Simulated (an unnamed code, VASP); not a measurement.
**Al2GaP3: VASP beside the unnamed code**

```
Al Ga P
1.0
     3.86831    0.00000    0.00000
    -1.93415    3.35005    0.00000
     0.00000    0.00000    9.47384
Al Ga P
2 1 3
Direct
  0.00000 0.00000 0.00019
  0.66667 0.33333 0.66612
  0.33333 0.66667 0.33351
  0.66667 0.33333 0.91675
  0.33333 0.66667 0.58324
  0.00000 0.00000 0.25018
```

Alike in both runs: task single point; functional PBE0; k mesh 6 × 6 × 2; no spin polarisation.

```csv
,VASP,unnamed code
version,VASP 6.6.1,unnamed code
potentials or method,"VASP PAW PBE potentials, release 64 (Al, Ga_d, P)","plane waves, PAW"
plane-wave cutoff (eV),520,420
occupations,"gaussian, width 0.01 eV",fixed
valence electrons in the cell,34,34
```

|  | VASP | unnamed code | unnamed code less VASP |
| --- | --- | --- | --- |
| gap on the k mesh at the Fermi level (eV) | 2.93 | 2.91 | -0.021 |
| pressure (GPa) | -0.3 | 0.0 | +0.23 |
| traceless stress, the component that is largest in VASP (GPa) | -0.07 | -0.07 | -0.003 |
| rms of the force components (eV/Å) | 0.013 | 0.012 | -0.0007 |

Atom by atom the forces differ by 0.001 eV/Å (rms over components). The unnamed code's warnings: stress exchange threshold loose, stress scf threshold loose.

Cost of the runs:

- unnamed code: 76 s of wall time on 4 threads of an Arm Neoverse V1, started by `dft run input.yaml --threads 4 --pin off --max-ram 6451MiB --backend cpu --events-out ev --progress --plain --runs-dir out`.

Each time is that of a single run on a shared host, so it is rough. A run may also have computed things that aren't shown. The unnamed code was a development build. These times show the scale of the cost.
